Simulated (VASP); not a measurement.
Set up this calculation in VASP 6.6.1, as the native input.

```
Task                   : single point
Functional             : LDA
Potentials or basis    : VASP PAW LDA potentials, release 64 (O, H, Li_sv, Cl)
Cutoff                 : 650 eV
k mesh                 : 1 × 1 × 1
Occupations            : fermi-dirac, width 0.02 eV
Spin                   : no spin polarisation
Dipole correction      : no
Further INCAR settings : ALGO = Normal; EDIFF = 1e-06; NBANDS = 56
```

The structure of LiH16ClO8 lies in POSCAR:

```
LiH16ClO8
1.0
    6.5731380000      0.0000000000      0.0000000000
    0.0000000000      6.5731380000      0.0000000000
    0.0000000000      0.0000000000      6.5731380000
O H Li Cl
8 16 1 1
Direct
    0.1450905184      0.2747241881      0.6176806268
    0.8506287256     -0.0064048556      0.6361953758
    0.1542946459      0.6209363017      0.0421107848
    0.6152464774      0.6103933920      0.5538146316
    0.3807009681      0.8035279345      0.8100544976
    0.9511895232      0.2015627848      0.0544336662
    0.8019305239      0.7843285810      0.9687762527
    0.4681934260      0.0653569117      0.4734724876
    0.0914479507      0.3864364326      0.5380687276
    0.0373185532      0.1594976402      0.6243897511
    0.7193976454      0.0624359324      0.6009306362
    0.8136600814     -0.1004543036      0.7517261923
    0.2653983531      0.6917244093     -0.0514822601
    0.2169283529      0.6045057931      0.1749088487
    0.7035452473      0.7216188067      0.5167547068
    0.5432108682      0.5555185362      0.4416764109
    0.2727920820      0.8793973289      0.7317813805
    0.4679195842      0.7429632544      0.7036061011
    0.8174330130      0.2630706977      0.0681713970
    0.9206865884      0.0577654082      0.0729179883
    0.7450474948      0.6488225259      0.9731881485
    0.9516307128      0.7358281539      1.0055014819
    0.3527538902      0.1370273985      0.5391793083
    0.4787211222      0.1220573796      0.3240917808
    0.1565918744      0.3621253654      0.9186023479
    0.5188237338      0.3529668782      1.0504115386
```

These files were run (other wordings do the same):

INCAR

```
SYSTEM = LiH16ClO8
PREC = Accurate ; ENCUT = 650
EDIFF = 1E-6 ; ISMEAR = -1
SIGMA = 0.02 ; LREAL = .FALSE.
LASPH = .TRUE. ; NELM = 120
ALGO = Normal ; ISIF = 2
LWAVE = .FALSE. ; LCHARG = .FALSE.
GGA = CA ; NBANDS = 56
GGA_COMPAT = .FALSE.
```

KPOINTS

```
Automatic mesh
0
G
  1 1 1
  0 0 0
```

Potentials or basis: VASP PAW LDA potentials, release 64 (O, H, Li_sv, Cl).

Run with:

```sh
$ cat potpaw_LDA.64/O/POTCAR potpaw_LDA.64/H/POTCAR potpaw_LDA.64/Li_sv/POTCAR potpaw_LDA.64/Cl/POTCAR > POTCAR
$ mpirun -np 1 vasp_gam > vasp.out
```

It gave:

```json
{
 "Pressure": "-1.0 GPa",
 "Largest force": "2.317 eV/Å"
}
```

Caveat: the k points lie up to 0.96 Å⁻¹ apart, too coarse for converged energies, forces and pressures.

Run time: 32 s on 1 thread of Intel(R) Xeon(R) Processor (Emerald Rapids), on a shared host, peak memory 0.32 GiB.
